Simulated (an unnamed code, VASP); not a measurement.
## LiH3 in VASP and in the unnamed code

```xyz
4
Lattice="0.0000 2.7163 2.7163 2.7163 0.0000 2.7163 2.7163 2.7163 0.0000" Properties=species:S:1:pos:R:3 pbc="T T T"
Li    0.0000    0.0000    0.0000
H     1.3582    1.3582    1.3582
H     4.0745    4.0745    4.0745
H     2.7163    2.7163    2.7163
```

Change from the starting cell: species swapped into the Li3Hg type (Fm-3m, No. 225).

Alike in both runs: task relaxation of cell and atoms; functional PBE; k mesh 6 × 6 × 6; occupations gaussian, width 0.1 eV; no spin polarisation.

```csv
,VASP,unnamed code
version,VASP 6.6.1,unnamed code
potentials or method,"VASP PAW PBE potentials, release 64 (Li_sv, H_h), cutoff 1230 eV","scalar-relativistic, plane waves, PAW"
valence electrons in the cell,6,6
```

The unnamed code gave:

* gap on the k mesh at the Fermi level, each at its own relaxed structure (eV): none
* relaxed volume (Å³/atom): 5.19
* relaxed length of the cell vector where the two differ most in proportion (Å): 3.084

Task: What did VASP give for the same quantities?

Result: gap on the k mesh at the Fermi level, each at its own relaxed structure (eV): none; relaxed volume (Å³/atom): 5.10; relaxed length of the cell vector where the two differ most in proportion (Å): 3.067.

A gap of «none» marks a metal or a gap that the smearing closes.

Noted on VASP's run: the volume moved by over 15 %.

How long it took:

|  | VASP | unnamed code |
| --- | --- | --- |
| wall time | not given | 2.6 s |
| run on | 1 core | 1 thread |
| processor | Intel Xeon Platinum 8488C (Sapphire Rapids) | Intel Xeon 6975P-C (Granite Rapids) |
| launch command | `mpirun -np 1 vasp_std > vasp.out` | `dft run input.yaml --threads 1 --pin off --max-ram 2560MiB --backend cpu --events-out ev --progress --plain --runs-dir out` |

Each run was timed once on a host shared with other jobs, which can slow it. The unnamed code's time covers its whole relaxation, of 6 steps. The unnamed code was a development build.
